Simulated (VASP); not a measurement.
Runs of VASP 6.6.1 on Sn. The structure is that of space group I4_1/amd (No. 141), or close to it. The cells are those of the table. 

| cell | cutoff (eV) | gap on the mesh (eV) | pressure (GPa) |
| --- | --- | --- | --- |
| a = 4.360 Å, angles 97.4, 97.4, 137.8°, 2 atoms | 520 | none | 0.5 |
| a = 4.497 Å, angles 97.2, 97.2, 138.6°, 2 atoms | 400 | none | (b) |
| a = 4.458 Å, angles 97.3, 97.3, 138.2°, 2 atoms | 400 | none | -2.8 |
| a = 4.390 Å, angles 97.4, 97.4, 137.8°, 2 atoms | 520 | none | (a) |
| a = 4.437 Å, angles 97.8, 97.8, 136.7°, 2 atoms | 400 | none | -3.1 |

Alike in all rows: task electric field gradients; level LDA; potentials or basis VASP PAW LDA potentials, release 64 (Sn_d); no spin polarisation; k mesh 15 × 15 × 15; smearing fermi-dirac 0.05 eV.

Fill in the values left out.

(a) -0.7; (b) -3.7.

Caveats: spin-orbit coupling is left out, which moves the levels of the heavy elements; the cell stands under tension (at least some runs).

A k mesh can miss the band edges, and the runs leave out spin-orbit coupling on Sn.

A gap of «none» marks levels without a gap at the run's occupations.

Run times: 5 timed runs behind this (inputs of 2 atoms) took 1.8 to 5.4 min of wall time each (median 2.9 min), on one MPI rank of Intel Xeon 6975P-C (Granite Rapids) or virtual AMD Turin. Launch command: `mpirun -np 1 vasp_std > vasp.out`. The hosts were shared with other jobs.
